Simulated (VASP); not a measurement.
Runs of VASP 6.6.1 on C. The structure is that of space group Fd-3m (No. 227), or close to it. The cells are those of the table. 

```csv
task,cell,cutoff (eV),smearing,gap on the mesh (eV),pressure (GPa)
electric field gradients,"a = 2.575 Å, angles 60.0°, 2 atoms",520,fermi-dirac 0.05 eV,(c),-22.2
electric field gradients,"a = 2.526 Å, angles 60.0°, 2 atoms",520,fermi-dirac 0.05 eV,4.13,(a)
single point,"a = 2.526 Å, angles 60.0°, 2 atoms",600,gaussian 0.005 eV,4.13,0.0
electric field gradients,"a = 2.551 Å, angles 60.0°, 2 atoms",520,fermi-dirac 0.05 eV,(b),-11.6
electric field gradients,"a = 2.500 Å, angles 60.0°, 2 atoms",520,fermi-dirac 0.05 eV,4.20,14.7
electric field gradients,"a = 2.474 Å, angles 60.0°, 2 atoms",520,fermi-dirac 0.05 eV,4.27,30.6
```

Alike in all rows: level PBE; potentials or basis VASP PAW PBE potentials, release 64 (C); no spin polarisation; k mesh 13 × 13 × 13.

Estimate the missing entries.

(a) 0.7; (b) 4.07; (c) 4.01.

Caveats: an odd mesh through Γ misses points on the zone boundary, where band edges can lie; the cell stands under tension (at least some runs); the cell stands under pressure (at least some runs).

Timing: 6 timed runs behind this (inputs of 2 atoms) needed 6.8 to 12 s of wall time each (median 9.8 s), on one MPI rank of AMD EPYC (Zen 4) or Intel Xeon 8481C. For example: PBE single point, 9.3 s. Launch command: `mpirun -np 1 vasp_std > vasp.out`. The hosts were shared, so the times are rough.
